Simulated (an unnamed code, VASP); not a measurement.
# Two plane-wave programs on Sn

The input POSCAR:

```
Sn
1.0
   -1.8662320419      1.8662320419      1.9230715965
    1.8662320419     -1.8662320419      1.9230715965
    1.8662320419      1.8662320419     -1.9230715965
Sn
1
Direct
    0.0000000000      0.0000000000      0.0000000000
```

The input INCAR.step1:

```
SYSTEM = Sn
PREC     = Accurate       ! precision mode
ENCUT    = 520            ! plane-wave cutoff, eV
ISMEAR   = 0              ! smearing method
SIGMA    = 0.15           ! smearing width, eV
LREAL    = .FALSE.        ! projectors in reciprocal space
LASPH    = .TRUE.         ! aspherical terms in the spheres
NELM     = 80             ! most SCF steps
NBANDS   = 13             ! bands
GGA      = PE             ! functional
ALGO     = Normal         ! electronic algorithm
EDIFF    = 1E-4           ! SCF threshold, eV
LWAVE    = .TRUE.         ! write WAVECAR
LCHARG   = .FALSE.        ! write CHGCAR
```

Contents of INCAR.step2:

```
SYSTEM = Sn
PREC     = Accurate       ! precision mode
ENCUT    = 520            ! plane-wave cutoff, eV
EDIFF    = 1E-6           ! SCF threshold, eV
ISMEAR   = 0              ! smearing method
SIGMA    = 0.15           ! smearing width, eV
LREAL    = .FALSE.        ! projectors in reciprocal space
LASPH    = .TRUE.         ! aspherical terms in the spheres
NELM     = 80             ! most SCF steps
ALGO     = Normal         ! electronic algorithm
ISIF     = 2              ! what is computed and relaxed
LWAVE    = .FALSE.        ! write WAVECAR
LCHARG   = .FALSE.        ! write CHGCAR
METAGGA  = R2SCAN         ! meta-GGA
LMIXTAU  = .TRUE.       
NBANDS   = 13             ! bands
ISTART   = 1
```

The input KPOINTS:

```
regular mesh
0
G
  18 18 18
  0 0 0
```

Input for the unnamed code:

```yaml
crystal:
  lattice:
    - [-1.8662320419, 1.8662320419, 1.9230715965]
    - [1.8662320419, -1.8662320419, 1.9230715965]
    - [1.8662320419, 1.8662320419, -1.9230715965]
  atoms:
    - { symbol: Sn, position: [0.0, 0.0, 0.0] }
basis:
  ecutwfc: 500
kpoints:
  mp_grid: { grid: [18, 18, 18] }
hamiltonian:
  xc: r2scan
scf:
  occupations: { method: gaussian, width: 0.15 }
output:
  forces: true
  stress: true
  eigenvalues: true
```

Change from the starting cell: strain -0.015 along x and y, +0.015 along z, atoms carried along.

Alike in both runs: task single point; functional r2SCAN; k mesh 18 × 18 × 18; occupations gaussian, width 0.15 eV; no spin polarisation.

```csv
,VASP,unnamed code
version,VASP 6.6.1,unnamed code
potentials or method,"VASP PAW PBE potentials, release 64 (Sn_d)","scalar-relativistic, plane waves, PAW"
plane-wave cutoff (eV),520,500
valence electrons in the cell,14,14
```

|  | VASP | unnamed code | unnamed code less VASP |
| --- | --- | --- | --- |
| gap on the k mesh at the Fermi level (eV) | none | none | - |
| pressure (GPa) | 0.4 | 0.4 | -0.01 |
| traceless stress, the component that is largest in VASP (GPa) | 0.44 | 0.44 | +0.003 |

VASP's potentials were made for PBE, not for r2SCAN. A gap of «none» marks a metal or a gap that the smearing closes. With one functional, cell and mesh, what is left measures potentials, basis and numerics.

How long it took:

- unnamed code: 19 s of wall time on 1 thread of an AMD EPYC (Zen 3), started by `dft run input.yaml --threads 1 --pin off --max-ram 2560MiB --backend cpu --events-out ev --progress --plain --runs-dir out`.

Each run was timed once on a shared host, so it is rough. A run may also have computed things that aren't shown. The unnamed code was a development build. These times show the scale of the cost.
